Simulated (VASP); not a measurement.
Here is a VASP 6.6.1 calculation.

The input INCAR:

```
SYSTEM = GaN
  PREC = Accurate
  ENCUT = 600
  EDIFF = 1E-8
  ISMEAR = 0
  SIGMA = 0.01
  LREAL = .FALSE.
  LASPH = .TRUE.
  NELM = 100
  ALGO = Normal
  ISIF = 3
  LWAVE = .FALSE.
  LCHARG = .FALSE.
  IBRION = 6
  NFREE = 2
  POTIM = 0.015
  NSW = 1
```

KPOINTS

```
regular mesh
0
G
  10 10 10
  0 0 0
```

Contents of POSCAR:

```
GaN
1.0
    0.0000000000      2.2038781765      2.2038781765
    2.2038781765      0.0000000000      2.2038781765
    2.2038781765      2.2038781765      0.0000000000
Ga N
1 1
Direct
    0.0000000000      0.0000000000      0.0000000000
    0.2500000000      0.2500000000      0.2500000000
```

Potentials or basis: VASP PAW LDA potentials, release 64 (Ga_d, N).

The run is started by

```console
$ cat potpaw_LDA.64/Ga_d/POTCAR potpaw_LDA.64/N/POTCAR > POTCAR
$ mpirun -np 1 vasp_std > vasp.out
```

Question: Predict the elastic constants C11, C12, C44.

Answer: 318, 194, 165 GPa.

Question: Estimate the Voigt bulk modulus.

Answer: 235 GPa.

Question: Predict the highest phonon frequency at Γ, LO-TO splitting left out.

Answer: 585 cm⁻¹.

Elastic tensor in Voigt notation (GPa, in the Cartesian axes of the cell as first typed):
```
318 194 194   0   0   0
194 318 194   0   0   0
194 194 318   0   0   0
  0   0   0 165   0   0
  0   0   0   0 165   0
  0   0   0   0   0 165
```

Pressure term: the cell is under a pressure of 8.1 GPa, the mean of the first three numbers on OUTCAR's first "in kB" line. By the convention of its IBRION = 6 tables, VASP leaves the pressure out of the nine constants of the upper-left block (C11, C12, …, C33). The slopes of stress against strain, which give the moduli and decide stability, include it. So 8.1 GPa was added to those nine, and the others, such as C44, are unchanged. That makes C11 318 GPa in place of 309, and the Voigt bulk modulus 235 GPa in place of 227.

Caveat: the cell is under stress, which shifts elastic constants.

Cost: the LDA elastic-constant run behind this (2 atoms in its input) took 12 min of wall time on one MPI rank of AMD EPYC 7R13. The host was shared with other jobs.
